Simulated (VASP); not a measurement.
A run of VASP 6.6.1 is set up as follows.

The input INCAR:

```
SYSTEM = BN
ALGO = Normal
EDIFF = 1E-6
ENCUT = 600
GGA = PE
GGA_COMPAT = .FALSE.
ISIF = 2
ISMEAR = 0
LASPH = .TRUE.
LCHARG = .FALSE.
LREAL = .FALSE.
LWAVE = .FALSE.
NBANDS = 16
NELM = 120
PREC = Accurate
SIGMA = 0.05
```

KPOINTS

```
k-points
0
G
  12 12 4
  0 0 0
```

File POSCAR:

```
BN
1.0
    2.6291912895      0.0000000000      0.0000000000
   -1.3145956448      2.2769464481      0.0000000000
    0.0000000000      0.0000000000      6.3281400000
B N
2 2
Direct
    0.3333333333      0.6666666667      0.2500000000
    0.6666666667      0.3333333333      0.7500000000
    0.3333333333      0.6666666667      0.7500000000
    0.6666666667      0.3333333333      0.2500000000
```

Potentials or basis: VASP PAW PBE potentials, release 64 (B, N).

Run with:

```sh
$ cat potpaw_PBE.64/B/POTCAR potpaw_PBE.64/N/POTCAR > POTCAR
$ mpirun -np 1 vasp_std > vasp.out
```

Task: Estimate the band gap on the k mesh.

Result: 3.91 eV (least direct gap 4.16 eV).

Task: Predict the pressure.

Result: -26.2 GPa.

Stress tensor (GPa, compression positive):
```
-41.31   0.00   0.00
  0.00 -41.31   0.00
  0.00   0.00   3.94
```

Caveat: the cell differs from its parent crystal (strain +0.050 along x and y, -0.050 along z); the stress differs along the axes, from -41 to 4 GPa; this functional lacks dispersion, which binds layers or chains, so the pressure and a relaxed spacing across them are unreliable. A k mesh can miss the band edges.

The PBE single point behind this (4 atoms in its input) took 79 s (wall time) on one MPI rank of Intel Xeon (Emerald Rapids). The host was shared, so the time is rough.
